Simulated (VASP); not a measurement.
# TiTeSe (P3m1) in VASP: single point with LDA

Aim: the single point of TiTeSe with LDA.

Everything below comes from runs of VASP 6.6.1. Logs are shortened: lines on timing, memory, paths and dates and some standing lists are left out, and cuts for length are marked.

**1. The cell of the first run**

It takes space group P3m1 (No. 156, trigonal). The conventional cell has a = 3.685 Å, b = 3.685 Å, c = 6.635 Å, α = 90.00°, β = 90.00°, γ = 120.00°. Within 3.4 Å of Ti (site symmetry 3m) lie 3 Se at 2.54 Å and 3 Te at 2.79 Å. Within 3.7 Å of Te (site symmetry 3m) lie 3 Ti at 2.79 Å and 6 Te at 3.69 Å. Se (site symmetry 3m) has 3 Ti at 2.54 Å within 3.4 Å.

**2. Single point, LDA**

INCAR reads:

```
ALGO = Normal
EDIFF = 1E-6
ENCUT = 500
GGA = CA
GGA_COMPAT = False
ISIF = 2
ISMEAR = -1
LASPH = True
LCHARG = False
LREAL = False
LWAVE = False
NBANDS = 19
NELM = 120
PREC = Accurate
SIGMA = 0.1
```

KPOINTS reads:

```
k-points
0
Gamma
  5 5 3
```

POSCAR reads:

```
TiTeSe
1.0
    3.6851300000      0.0000000000      0.0000000000
   -1.8425600000      3.1914100000      0.0000000000
    0.0000000000      0.0000000000      6.6347500000
Ti Te Se
1 1 1
Direct
    0.0000000000      0.0000000000      0.9787200000
    0.6666666667      0.3333333333      0.2516700000
    0.3333333333      0.6666666667      0.7696200000
```

Potentials or basis: VASP PAW LDA potentials, release 64 (Ti_sv, Te, Se).

On the command line:

```console
cat potpaw_LDA.64/Ti_sv/POTCAR potpaw_LDA.64/Te/POTCAR potpaw_LDA.64/Se/POTCAR > POTCAR
mpirun -np 1 vasp_std > vasp.out
```

OUTCAR:

```text
EDIFF = 1E-6
   ENCUT = 500
   GGA = CA
   ISIF = 2
   ISMEAR = -1
   LASPH = True
   LREAL = False
   NELM = 120
   PREC = Accurate

 ion  position               nearest neighbor table
   1  0.000  0.000  0.979-   3 2.54   3 2.54   3 2.54   2 2.79   2 2.79   2 2.79
   2  0.667  0.333  0.252-   1 2.79   1 2.79   1 2.79
   3  0.333  0.667  0.770-   1 2.54   1 2.54   1 2.54

  LATTYP: Found a hexagonal cell.
 ALAT       =     3.6851300000
 C/A-ratio  =     1.8004113830

  Lattice vectors:

 A1 = (   3.6851300000,   0.0000000000,   0.0000000000)
 A2 = (  -1.8425600000,   3.1914100000,   0.0000000000)
 A3 = (   0.0000000000,   0.0000000000,   6.6347500000)

Analysis of symmetry for initial positions (statically):
=====================================================================
 Subroutine PRICEL returns:
 Original cell was already a primitive cell.

 Routine SETGRP: Setting up the symmetry group for a
 hexagonal supercell.

 Subroutine GETGRP returns: Found  6 space group operations
 (whereof  6 operations were pure point group operations)
 out of a pool of 24 trial point group operations.

The static configuration has the point symmetry C_3v.

Analysis of symmetry for dynamics (positions and initial velocities):
=====================================================================
 Subroutine PRICEL returns:
 Original cell was already a primitive cell.

 Routine SETGRP: Setting up the symmetry group for a
 hexagonal supercell.

 Subroutine GETGRP returns: Found  6 space group operations
 (whereof  6 operations were pure point group operations)
 out of a pool of 24 trial point group operations.

The dynamic configuration has the point symmetry C_3v.

 Subroutine INISYM returns: Found  6 space group operations
 (whereof  6 operations are pure point group operations),
 and found     1 'primitive' translations

----------------------------------------------------------------------------------------

                                     Primitive cell

  volume of cell :      78.0297

  direct lattice vectors                    reciprocal lattice vectors
     3.685130000  0.000000000  0.000000000     0.271360848  0.156670137  0.000000000
    -1.842560000  3.191410000  0.000000000     0.000000000  0.313341125  0.000000000
     0.000000000  0.000000000  6.634750000     0.000000000  0.000000000  0.150721580

[... 68 lines left out ...]
   LSORBIT =      F    spin-orbit coupling
   LASPH  =      T    aspherical Exc in radial PAW
   ENCUT  =  500.0 eV  36.75 Ry    6.06 a.u.   6.72  6.72 12.10*2*pi/ulx,y,z
   NELM   =    120;   NELMIN=  2; NELMDL= -5     # of ELM steps
   EDIFF  = 0.1E-05   stopping-criterion for ELM
   LREAL  =      F    real-space projection
   EDIFFG = 0.1E-04   stopping-criterion for IOM
   NSW    =      0    number of steps for IOM
   IBRION =     -1    ionic relax: 0-MD 1-quasi-New 2-CG
   NFREE  =      0    steps in history (QN), initial steepest desc. (CG)
   ISIF   =      2    stress and relaxation
   ISYM   =      2    0-nonsym 1-usesym 2-fastsym
   POTIM  = 0.5000    time-step for ionic-motion
   TEBEG  =    0.0;   TEEND  =   0.0 temperature during run
   PSTRESS=    0.0 pullay stress
   NELECT =      24.0000    total number of electrons
   NUPDOWN=      -1.0000    fix difference up-down
   EMIN   =  10.00;   EMAX   =-10.00  energy-range for DOS
   EFERMI =   0.00;   METHOD = LEGACY
   ISMEAR =    -1;   SIGMA  =   0.10  broadening in eV -4-tet -1-fermi 0-gaus
   EFERMI_NEDOS =   21; number of points for ismear=-14 and -15
   IALGO  =     38    algorithm
   IMIX   =      4    mixing-type and parameters
     AMIX     =   0.40;   BMIX     =  1.00
     AMIX_MAG =   1.60;   BMIX_MAG =  1.00
  volume/ion in A,a.u.               =      26.01       175.52
  Fermi-wavevector in a.u.,A,eV,Ry     =   1.105075  2.088290 16.615322  1.221192
  Thomas-Fermi vector in A             =   2.241557
   LORBIT       =      0    0 simple, 1 ext, 2 COOP (PROOUT), +10 PAW based schemes
   GGA     = CA    functional components
   LHFCALC =     F    Hartree Fock is set to
   AEXX    =    0.0000 exact exchange contribution
   IVDW    =     0    specifies the selected vdW correction
   LEPSILON=     F    determine dielectric tensor
   LRPA    =     F    only Hartree local field effects (RPA)
 non-spin polarized calculation
  energy-cutoff  :      500.00
  volume of cell :       78.03
 maximum number of plane-waves:      2005
 NGX is ok and might be reduce to    28
   NGX = 13   NGY = 13   NGZ = 25

 number of electron      24.0000005 magnetization

 Free energy of the ion-electron system (eV)
  ---------------------------------------------------
  ext. energy  EPLUGINS =         0.00000000
  ---------------------------------------------------
  free energy    TOTEN  =       -19.22471858 eV

  energy without entropy =      -19.18408251  energy(sigma->0) =      -19.20440055

 E-fermi :   5.0261     XC(G=0):  -9.7832

 val. band max:        5.0220950972   @ k =   0.4000   0.0000   0.3333
 cond. band min:       5.1270119688   @ k =   0.0000   0.4000   0.3333
 fundamental gap:      0.1049168716
 Fermi energy:         5.0260985500

 k-point     1 :       0.0000    0.0000    0.0000
  band No.  band energies     occupation
      1     -51.8331      2.00000
      2     -28.4602      2.00000
      3     -28.4602      2.00000
      4     -28.4404      2.00000
      5      -8.3654      2.00000
      6      -6.4465      2.00000
[... 241 lines left out ...]
      6      -5.1874      2.00000
[... 11 lines left out ...]
     18      10.3462      0.00000
     19      11.6513      0.00000

------------------------ aborting loop because EDIFF is reached ----------------------------------------

  FORCE on cell =-STRESS in cart. coord.  units (eV):
  Direction    XX          YY          ZZ          XY          YZ          ZX
  --------------------------------------------------------------------------------------
  -------------------------------------------------------------------------------------
  Total       -2.4653875     -2.4653779     -1.5719144     -0.0000039      0.0000000      0.0000000
  in kB      -50.6215915    -50.6213949    -32.2759853     -0.0000793      0.0000000      0.0000000
  external PRESSURE =     -44.5063239 kB  Pullay stress =       0.0000000 kB

 VOLUME and BASIS-vectors are now :
 -----------------------------------------------------------------------------
  energy-cutoff  :      500.00
  volume of cell :       78.03
      direct lattice vectors                 reciprocal lattice vectors
     3.685130000  0.000000000  0.000000000     0.271360848  0.156670137  0.000000000
    -1.842560000  3.191410000  0.000000000     0.000000000  0.313341125  0.000000000
     0.000000000  0.000000000  6.634750000     0.000000000  0.000000000  0.150721580

 POSITION                                       TOTAL-FORCE (eV/Angst)
 -----------------------------------------------------------------------------------
      0.00000      0.00000      6.49356         0.000000      0.000000     -0.157048
      1.84257      1.06380      1.66977         0.000000      0.000000     -0.117403
      0.00000      2.12761      5.10624        -0.000000      0.000000      0.274451
 -----------------------------------------------------------------------------------
    total drift:                                0.000004      0.000005      0.000542

  FREE ENERGIE OF THE ION-ELECTRON SYSTEM (eV)
  ---------------------------------------------------
  free  energy   TOTEN  =       -19.2247185795 eV

  energy  without entropy=      -19.1840825131  energy(sigma->0) =      -19.20440055
```

stdout:

```text
POSCAR found type information on POSCAR TiTeSe
 POSCAR found :  3 types and       3 ions
 scaLAPACK will be used
 LDA part: xc-table for (Slater(with rela. corr.)+CA(PZ))
 , standard interpolation
 POSCAR, INCAR and KPOINTS ok, starting setup
 FFT: planning ... GRIDC
 FFT: planning ... GRID_SOFT
 FFT: planning ... GRID
 WAVECAR not read
 entering main loop
```

Wall time 23 s (1 thread of Intel Xeon 8259CL, shared host); peak memory 0.17 GiB.

What came out:

```yaml
Free_energy: -19.2247 eV
Pressure: -4.5 GPa
Largest_force: 0.274 eV/Å
Band_gap_on_the_k_mesh: zero (band 12 reaches 5.38 eV, above the bottom of band 13 at 5.02 eV)
```

Forces in eV/Å, atoms in the order of the input:
```
Ti   0.000  0.000 -0.157
Te   0.000  0.000 -0.117
Se   0.000  0.000  0.274
```

Caveat: the k points lie up to 0.39 Å⁻¹ apart; spin-orbit coupling is left out, which moves the levels of the heavy elements.
